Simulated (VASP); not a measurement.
Here is a VASP 6.6.1 calculation.

Contents of INCAR:

```
PREC     = Accurate       # precision mode
ENCUT    = 600            # plane-wave cutoff, eV
EDIFF    = 1E-6           # SCF threshold, eV
ISMEAR   = -1             # smearing method
SIGMA    = 0.2            # smearing width, eV
LREAL    = F              # projectors in reciprocal space
LASPH    = T              # aspherical terms in the spheres
NELM     = 120            # most SCF steps
ALGO     = Normal         # electronic algorithm
ISIF     = 2              # what is computed and relaxed
LWAVE    = F              # write WAVECAR
LCHARG   = F              # write CHGCAR
NBANDS   = 15             # bands
GGA_COMPAT= F
```

File KPOINTS:

```
regular mesh
0
Gamma
  9 9 9
```

File POSCAR:

```
TiC
1.0
    0.0000000000      2.1593000000      2.1593000000
    2.1593000000      0.0000000000      2.1593000000
    2.1593000000      2.1593000000      0.0000000000
Ti C
1 1
Direct
    0.0000000000      0.0000000000      0.0000000000
    0.5000000000      0.5000000000      0.5000000000
```

Potentials or basis: VASP PAW LDA potentials, release 64 (Ti_sv, C).

Launch:

```sh
$ cat potpaw_LDA.64/Ti_sv/POTCAR potpaw_LDA.64/C/POTCAR > POTCAR
$ mpirun -np 1 vasp_std > vasp.out
```

**Question.** Estimate the band gap on the k mesh.

**Answer.** Zero (bands 8 and 9 overlap by 1.02 eV).

**Question.** What does it give for the pressure?

**Answer.** -9.8 GPa.

Caveat: the cell stands under tension.

Timing: the LDA single point behind this (2 atoms in its input) took 22 s on one MPI rank of Intel Xeon 8481C. The host was shared with other jobs.
